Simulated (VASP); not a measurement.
# Zr3S (P6_322) in VASP: relaxation of cell and atoms with PBE

Aim: the relaxation of cell and atoms of Zr3S with PBE.

Everything below comes from runs of VASP 6.6.1. Logs are shortened: lines on timing, memory, paths and dates and some standing lists are left out, and cuts for length are marked.

## Step 1: The cell of the first run

Symmetry: P6_322, No. 182, hexagonal system. The conventional cell has a = 5.912 Å, b = 5.912 Å, c = 5.753 Å, α = 90.00°, β = 90.00°, γ = 120.00°. Zr (site symmetry 2) has 2 S at 2.47 Å and 2 Zr at 3.27 Å within 3.3 Å. S (site symmetry 32) has 6 Zr at 2.47 Å within 3.3 Å.

## Step 2: Relaxation of cell and atoms, PBE

INCAR reads:

```
SYSTEM = Zr3S
PREC     = Accurate       ! precision mode
ENCUT    = 600            ! plane-wave cutoff, eV
EDIFF    = 1E-6           ! SCF threshold, eV
ISMEAR   = -1             ! smearing method
SIGMA    = 0.15           ! smearing width, eV
LREAL    = .False.        ! projectors in reciprocal space
LASPH    = .True.         ! aspherical terms in the spheres
NELM     = 80             ! most SCF steps
ALGO     = Normal         ! electronic algorithm
ISIF     = 3              ! what is computed and relaxed
LWAVE    = .False.        ! write WAVECAR
LCHARG   = .False.        ! write CHGCAR
GGA      = PE             ! functional
IBRION   = 2              ! ionic algorithm
NSW      = 80             ! ionic steps
EDIFFG   = -0.001         ! ionic threshold
```

KPOINTS reads:

```
Automatic mesh
0
Gamma
  6 6 6
  0 0 0
```

POSCAR reads:

```
Zr3S
1.0
    5.9123785258      0.0000000000      0.0000000000
   -2.9561892629      5.1202700001      0.0000000000
    0.0000000000      0.0000000000      5.7527033021
Zr S
6 2
Direct
    0.3191061754      0.0000000000      0.0000000000
    0.3191061754      0.3191061754      0.5000000000
    0.0000000000      0.3191061754      0.0000000000
    0.6808938246      0.0000000000      0.5000000000
    0.6808938246      0.6808938246      0.0000000000
    0.0000000000      0.6808938246      0.5000000000
    0.3333333333      0.6666666667      0.2500000000
    0.6666666667      0.3333333333      0.7500000000
```

Potentials or basis: VASP PAW PBE potentials, release 64 (Zr_sv, S).

The run is started by

```sh
$ cat potpaw_PBE.64/Zr_sv/POTCAR potpaw_PBE.64/S/POTCAR > POTCAR
$ mpirun -np 1 vasp_std > vasp.out
```

OUTCAR:

```text
SYSTEM = Zr3S
   PREC = Accurate
   ENCUT = 600
   EDIFF = 1E-6
   ISMEAR = -1
   LREAL = .False.
   LASPH = .True.
   NELM = 80
   ISIF = 3
   GGA = PE
   IBRION = 2
   NSW = 80
   EDIFFG = -0.001

 ion  position               nearest neighbor table
   1  0.319  0.000  0.000-   7 2.47   8 2.47   3 3.27   5 3.27   6 3.44   2 3.44   6 3.44   2 3.44
                             3 3.49   5 3.49   3 3.49   5 3.49   4 3.58   4 3.58
   2  0.319  0.319  0.500-   7 2.47   8 2.47   6 3.27   4 3.27   1 3.44   1 3.44   3 3.44   3 3.44
                             4 3.49   6 3.49   6 3.49   4 3.49   5 3.58   5 3.58
   3  0.000  0.319  0.000-   8 2.47   7 2.47   5 3.27   1 3.27   4 3.44   4 3.44   2 3.44   2 3.44
                             1 3.49   5 3.49   5 3.49   1 3.49   6 3.58   6 3.58
   4  0.681  0.000  0.500-   8 2.47   7 2.47   2 3.27   6 3.27   5 3.44   3 3.44   3 3.44   5 3.44
                             6 3.49   2 3.49   6 3.49   2 3.49   1 3.58   1 3.58
   5  0.681  0.681  0.000-   8 2.47   7 2.47   3 3.27   1 3.27   4 3.44   4 3.44   6 3.44   6 3.44
                             1 3.49   3 3.49   3 3.49   1 3.49   2 3.58   2 3.58
   6  0.000  0.681  0.500-   7 2.47   8 2.47   2 3.27   4 3.27   1 3.44   1 3.44   5 3.44   5 3.44
                             4 3.49   2 3.49   2 3.49   4 3.49   3 3.58   3 3.58
   7  0.333  0.667  0.250-   1 2.47   6 2.47   3 2.47   4 2.47   2 2.47   5 2.47
   8  0.667  0.333  0.750-   4 2.47   3 2.47   6 2.47   1 2.47   5 2.47   2 2.47

  LATTYP: Found a hexagonal cell.
 ALAT       =     5.9123785258
 C/A-ratio  =     0.9729930648

  Lattice vectors:

 A1 = (   5.9123785258,   0.0000000000,   0.0000000000)
 A2 = (  -2.9561892629,   5.1202700001,   0.0000000000)
 A3 = (   0.0000000000,   0.0000000000,   5.7527033021)

Analysis of symmetry for initial positions (statically):
=====================================================================
 Subroutine PRICEL returns:
 Original cell was already a primitive cell.

 Routine SETGRP: Setting up the symmetry group for a
 hexagonal supercell.

 Subroutine GETGRP returns: Found 12 space group operations
 (whereof  6 operations were pure point group operations)
 out of a pool of 24 trial point group operations.

The static configuration has the point symmetry D_3 .
 The point group associated with its full space group is D_6 .

Analysis of symmetry for dynamics (positions and initial velocities):
=====================================================================
 Subroutine PRICEL returns:
 Original cell was already a primitive cell.

 Routine SETGRP: Setting up the symmetry group for a
 hexagonal supercell.

[... 135 lines left out ...]
   IMIX   =      4    mixing-type and parameters
     AMIX     =   0.40;   BMIX     =  1.00
     AMIX_MAG =   1.60;   BMIX_MAG =  1.00
  volume/ion in A,a.u.               =      21.77       146.90
  Fermi-wavevector in a.u.,A,eV,Ry     =   1.283883  2.426188 22.427251  1.648356
  Thomas-Fermi vector in A             =   2.416110
   LORBIT       =      0    0 simple, 1 ext, 2 COOP (PROOUT), +10 PAW based schemes
   GGA     = PE    functional components
   LHFCALC =     F    Hartree Fock is set to
   AEXX    =    0.0000 exact exchange contribution
   IVDW    =     0    specifies the selected vdW correction
   LEPSILON=     F    determine dielectric tensor
   LRPA    =     F    only Hartree local field effects (RPA)
 conjugate gradient relaxation of ions
 non-spin polarized calculation
  energy-cutoff  :      600.00
  volume of cell :      174.15
 maximum number of plane-waves:      5885
 NGX is ok and might be reduce to    48
   NGX = 23   NGY = 23   NGZ = 23

--------------------------------------- Ionic step        1  -------------------------------------------

 number of electron      83.9999995 magnetization

 Free energy of the ion-electron system (eV)
  ---------------------------------------------------
  ext. energy  EPLUGINS =         0.00000000
  ---------------------------------------------------
  free energy    TOTEN  =       -65.64104521 eV

  energy without entropy =      -65.22573206  energy(sigma->0) =      -65.43338864

------------------------ aborting loop because EDIFF is reached ----------------------------------------

  FORCE on cell =-STRESS in cart. coord.  units (eV):
  Direction    XX          YY          ZZ          XY          YZ          ZX
  --------------------------------------------------------------------------------------
  -------------------------------------------------------------------------------------
  Total        0.5064097      0.5064097      0.0404381      0.0000000      0.0000000      0.0000000
  in kB        4.6589231      4.6589231      0.3720269      0.0000000      0.0000000      0.0000000
  external PRESSURE =       3.2299577 kB  Pullay stress =       0.0000000 kB
[... 107 lines left out ...]
  FREE ENERGIE OF THE ION-ELECTRON SYSTEM (eV)
  ---------------------------------------------------
  free  energy   TOTEN  =       -65.6419340894 eV

  energy  without entropy=      -65.2235316218  energy(sigma->0) =      -65.43273286

[... ionic steps 4 to 12 ...]

--------------------------------------- Ionic step       13  -------------------------------------------

 number of electron      83.9999996 magnetization

------------------------ aborting loop because EDIFF is reached ----------------------------------------
[... 79 lines left out ...]
--------------------------------------- Ionic step       15  -------------------------------------------

 number of electron      83.9999996 magnetization

 Free energy of the ion-electron system (eV)
  ---------------------------------------------------
  ext. energy  EPLUGINS =         0.00000000
  ---------------------------------------------------
  free energy    TOTEN  =       -65.64262832 eV

  energy without entropy =      -65.22215770  energy(sigma->0) =      -65.43239301

 E-fermi :   8.5740     XC(G=0): -10.9027

 val. band max:        8.5407097371   @ k =   0.1667   0.0000   0.1667
 cond. band min:       8.5796638910   @ k =   0.1667   0.0000   0.0000
 fundamental gap:      0.0389541539
 Fermi energy:         8.5740148948

 k-point     1 :       0.0000    0.0000    0.0000
  band No.  band energies     occupation
      1     -40.3762      2.00000
      2     -40.3215      2.00000
      3     -40.3008      2.00000
      4     -40.3008      2.00000
      5     -40.2936      2.00000
      6     -40.2936      2.00000
[... 1261 lines left out ...]
     49      10.3329      0.00002
     50      10.3329      0.00002

 [... further k-points ...]
[... 5 lines left out ...]
  --------------------------------------------------------------------------------------
  -------------------------------------------------------------------------------------
  Total       -0.0013088     -0.0013088      0.0074938      0.0000000      0.0000000      0.0000000
  in kB       -0.0120061     -0.0120061      0.0687452      0.0000000      0.0000000      0.0000000
  external PRESSURE =       0.0149110 kB  Pullay stress =       0.0000000 kB
[... 23 lines left out ...]
  FREE ENERGIE OF THE ION-ELECTRON SYSTEM (eV)
  ---------------------------------------------------
  free  energy   TOTEN  =       -65.6426283194 eV

  energy  without entropy=      -65.2221577023  energy(sigma->0) =      -65.43239301

 reached required accuracy - stopping structural energy minimisation
```

OSZICAR:

```text
N       E                     dE             d eps       ncg     rms          rms(c)
DAV:   1     0.969316320432E+03    0.96932E+03   -0.47414E+04  2800   0.184E+03
DAV:   2     0.205689359388E+02   -0.94875E+03   -0.93176E+03  3250   0.511E+02
DAV:   3    -0.616198554447E+02   -0.82189E+02   -0.80527E+02  4262   0.117E+02
[... 94 lines left out ...]
DAV:   2    -0.656426285621E+02    0.27481E-06   -0.17249E-06  1848   0.801E-03
  14 F= -.65642629E+02 E0= -.65432376E+02  d E =-.994934E-06
       N       E                     dE             d eps       ncg     rms          rms(c)
DAV:   1    -0.656426294806E+02   -0.64374E-06   -0.56228E-05  2816   0.467E-02    0.985E-03
DAV:   2    -0.656426283747E+02    0.11059E-05   -0.31787E-06  1932   0.109E-02    0.275E-03
DAV:   3    -0.656426283194E+02    0.55328E-07   -0.80209E-07  1436   0.491E-03
  15 F= -.65642628E+02 E0= -.65432393E+02  d E =0.242655E-06
```

Wall time 14 min (1 thread of Intel Xeon 6975P-C (Granite Rapids), shared host); peak memory 0.47 GiB.

What came out:

| Item | Value |
| --- | --- |
| Free energy | -65.6426 eV |
| Relaxed volume | 21.83 Å³/atom |
| Relaxed cell | a = 5.932 Å, b = 5.932 Å, c = 5.731 Å, α = 90.00°, β = 90.00°, γ = 120.00° |
| Space group after relaxing (to 0.05 Å) | P6_322 (No. 182) |
| Energy gained by relaxing | 0.2 meV/atom |
| Ionic steps | 15 |
| Pressure after relaxing | 0.0 GPa |
| Band gap on the k mesh | zero (band 42 reaches 8.69 eV, above the bottom of band 43 at 8.58 eV) |

The path:
```tsv
step	energy change (eV)	largest force (eV/Å)	pressure (GPa)	volume (Å³)
1	0.0000	0.0031	0.32	174.15
2	-0.0004	0.0177	-0.41	175.26
3	-0.0009	0.0113	-0.10	174.79
4	-0.0014	0.0040	-0.05	174.73
5	-0.0016	0.0029	0.00	174.67
6	-0.0016	0.0031	0.00	174.67
7	-0.0016	0.0025	-0.01	174.68
8	-0.0016	0.0018	-0.03	174.71
9	-0.0016	0.0001	-0.02	174.69
10	-0.0016	0.0006	-0.02	174.69
11	-0.0016	0.0015	-0.02	174.69
12	-0.0016	0.0008	-0.02	174.68
13	-0.0016	0.0003	-0.01	174.66
14	-0.0016	0.0009	-0.01	174.66
15	-0.0016	0.0002	0.00	174.65
```

Final structure:
```xyz
8
Lattice="5.9318 0.0000 0.0000 -2.9659 5.1371 0.0000 0.0000 0.0000 5.7314" Properties=species:S:1:pos:R:3 pbc="T T T"
Zr    1.8936    0.0000    0.0000
Zr    0.9468    1.6399    2.8657
Zr   -0.9468    1.6399    0.0000
Zr    4.0383    0.0000    2.8657
Zr    2.0191    3.4972    0.0000
Zr   -2.0191    3.4972    2.8657
S     0.0000    3.4247    1.4329
S     2.9659    1.7124    4.2986
```
